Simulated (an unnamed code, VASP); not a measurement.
# One calculation of Al2O3, two programs

```
CELL_PARAMETERS angstrom
4.80788 2.77583 8.74841
-4.80788 2.77583 8.74841
0.00000 -5.55167 8.74841
ATOMIC_POSITIONS crystal
Al 0.32392 0.32392 0.32392
Al 0.42608 0.42608 0.42608
Al 0.07392 0.07392 0.07392
Al 0.17608 0.17608 0.17608
Al 0.32392 0.32392 0.82392
Al 0.42608 0.42608 0.92608
Al 0.07392 0.07392 0.57392
Al 0.17608 0.17608 0.67608
Al 0.32392 0.82392 0.32392
Al 0.42608 0.92608 0.42608
Al 0.07392 0.57392 0.07392
Al 0.17608 0.67608 0.17608
Al 0.32392 0.82392 0.82392
Al 0.42608 0.92608 0.92608
Al 0.07392 0.57392 0.57392
Al 0.17608 0.67608 0.67608
Al 0.82392 0.32392 0.32392
Al 0.92608 0.42608 0.42608
Al 0.57392 0.07392 0.07392
Al 0.67608 0.17608 0.17608
Al 0.82392 0.32392 0.82392
Al 0.92608 0.42608 0.92608
Al 0.57392 0.07392 0.57392
Al 0.67608 0.17608 0.67608
Al 0.82392 0.82392 0.32392
Al 0.92608 0.92608 0.42608
Al 0.57392 0.57392 0.07392
Al 0.67608 0.67608 0.17608
Al 0.82392 0.82392 0.82392
Al 0.92608 0.92608 0.92608
Al 0.57392 0.57392 0.57392
Al 0.67608 0.67608 0.67608
O 0.22177 0.02823 0.37500
O 0.47177 0.12500 0.27823
O 0.02823 0.37500 0.22177
O 0.37500 0.22177 0.02823
O 0.12500 0.27823 0.47177
O 0.27823 0.47177 0.12500
O 0.22177 0.02823 0.87500
O 0.47177 0.12500 0.77823
O 0.02823 0.37500 0.72177
O 0.37500 0.22177 0.52823
O 0.12500 0.27823 0.97177
O 0.27823 0.47177 0.62500
O 0.22177 0.52823 0.37500
O 0.47177 0.62500 0.27823
O 0.02823 0.87500 0.22177
O 0.37500 0.72177 0.02823
O 0.12500 0.77823 0.47177
O 0.27823 0.97177 0.12500
O 0.22177 0.52823 0.87500
O 0.47177 0.62500 0.77823
O 0.02823 0.87500 0.72177
O 0.37500 0.72177 0.52823
O 0.12500 0.77823 0.97177
O 0.27823 0.97177 0.62500
O 0.72177 0.02823 0.37500
O 0.97177 0.12500 0.27823
O 0.52823 0.37500 0.22177
O 0.87500 0.22177 0.02823
O 0.62500 0.27823 0.47177
O 0.77823 0.47177 0.12500
O 0.72177 0.02823 0.87500
O 0.97177 0.12500 0.77823
O 0.52823 0.37500 0.72177
O 0.87500 0.22177 0.52823
O 0.62500 0.27823 0.97177
O 0.77823 0.47177 0.62500
O 0.72177 0.52823 0.37500
O 0.97177 0.62500 0.27823
O 0.52823 0.87500 0.22177
O 0.87500 0.72177 0.02823
O 0.62500 0.77823 0.47177
O 0.77823 0.97177 0.12500
O 0.72177 0.52823 0.87500
O 0.97177 0.62500 0.77823
O 0.52823 0.87500 0.72177
O 0.87500 0.72177 0.52823
O 0.62500 0.77823 0.97177
O 0.77823 0.97177 0.62500
```

Alike in both runs: functional PBE; k mesh 1 × 1 × 1; occupations fermi-dirac, width 0.01 eV; no spin polarisation.

The unnamed code relaxed the structure, and its values are those at the end. VASP's run is a single point on that final structure, the one shown.

|  | VASP | unnamed code |
| --- | --- | --- |
| version | VASP 6.6.1 | unnamed code |
| potentials or method | VASP PAW PBE potentials, release 64 (Al, O) | plane-wave PAW DFT |
| plane-wave cutoff (eV) | 600 | 420 |
| valence electrons in the cell | 384 | 384 |

VASP gave:

| Item | Value |
| --- | --- |
| rms of the force components (eV/Å) | 0.004 |

What did the unnamed code give for the same quantities?

rms of the force components (eV/Å): 0.000.

The functional is the same, so the differences come from potentials, cutoffs and numerics.

The k mesh is coarse, so the values compare programs but aren't converged.

How long it took:

- unnamed code: 3.7 s of wall time on 1 NVIDIA H100 GPU, with 4 threads of an AMD EPYC 7R13 (Zen 3).

Each time is that of a single run on a host shared with other jobs, which can slow it. The unnamed code's time covers its whole relaxation, of 4 steps. The unnamed code was a development build.
